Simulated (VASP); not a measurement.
Set up this calculation in VASP 6.6.1, as the native input.

- Task: single point
- Functional: PBEsol
- Dispersion: D3(BJ)
- Potentials or basis: VASP PAW PBE potentials, release 64 (Te, W_sv)
- Cutoff: 400 eV
- k mesh: 12 × 12 × 1
- Occupations: gaussian, width 0.04 eV
- Spin: no spin polarisation
- Dipole correction: yes
- Further INCAR settings: ALGO = Normal; EDIFF = 1e-06; NBANDS = 20; NELMDL = -8

The structure of Te2W lies in POSCAR:

```
Te2W
1.0
    3.3444423630      0.0000000000      0.0000000000
   -1.6722211815      2.8963720478      0.0000000000
    0.0000000000      0.0000000000     25.3200000000
Te W
2 1
Direct
    0.6666666667      0.3333333333      0.2966570890
    0.6666666667      0.3333333333      0.4440737416
    0.3333333333      0.6666666667      0.3704681593
```

One way to write it, as run:

INCAR

```
SYSTEM = Te2W
  ALGO = Normal
  DIPOL = 0.5 0.5 0.370
  EDIFF = 1E-6
  ENCUT = 400
  GGA = PS
  GGA_COMPAT = .False.
  IDIPOL = 3
  ISIF = 2
  ISMEAR = 0
  IVDW = 12
  LASPH = .True.
  LCHARG = .False.
  LDIPOL = .True.
  LREAL = .False.
  LWAVE = .False.
  NBANDS = 20
  NELM = 120
  NELMDL = -8
  PREC = Accurate
  SIGMA = 0.04
```

KPOINTS

```
k-points
0
Gamma
  12 12 1
  0 0 0
```

Potentials or basis: VASP PAW PBE potentials, release 64 (Te, W_sv).

The run is started by

```console
$ cat potpaw_PBE.64/Te/POTCAR potpaw_PBE.64/W_sv/POTCAR > POTCAR
$ mpirun -np 1 vasp_std > vasp.out
```

It gave:

```json
{
  "Largest force": "0.119 eV/Å",
  "Band gap on the k mesh": "1.15 eV (least direct gap 1.57 eV)",
  "Dispersion energy per atom": "-0.382 eV"
}
```

Caveat: the PAW data sets were made with another functional, which shifts forces and pressure a little; spin-orbit coupling is left out, which moves the levels of the heavy elements.

Run time: 2.3 min on 1 thread of Intel Xeon 8481C (shared host), peak memory 0.33 GiB.
